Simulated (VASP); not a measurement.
Input of a VASP 6.6.1 run:

INCAR

```
ALGO = Normal
EDIFF = 1E-6
ENCUT = 840
GGA = CA
GGA_COMPAT = F
ISIF = 2
ISMEAR = 0
LASPH = T
LCHARG = F
LREAL = F
LWAVE = F
NBANDS = 15
NELM = 120
PREC = Accurate
SIGMA = 0.1
```

File KPOINTS:

```
k-points
0
Gamma
  8 8 8
```

Contents of POSCAR:

```
MgO
1.0
    0.0000000000      2.1100000000      2.1100000000
    2.1100000000      0.0000000000      2.1100000000
    2.1100000000      2.1100000000      0.0000000000
Mg O
1 1
Direct
    0.0000000000      0.0000000000      0.0000000000
    0.5000000000      0.5000000000      0.5000000000
```

Potentials or basis: VASP PAW LDA potentials, release 64 (Mg_sv, O).

The run is started by

```console
$ cat potpaw_LDA.64/Mg_sv/POTCAR potpaw_LDA.64/O/POTCAR > POTCAR
$ mpirun -np 1 vasp_std > vasp.out
```

Task: Estimate the pressure.

Result: -6.4 GPa.

Task: Predict the band gap on the k mesh.

Result: 4.61 eV.

Caveat: the cell stands under tension.

The LDA single point behind this (2 atoms in its input) took 7.5 s of wall time on one MPI rank of Intel Xeon Platinum 8488C (Sapphire Rapids). The host was shared with other jobs.
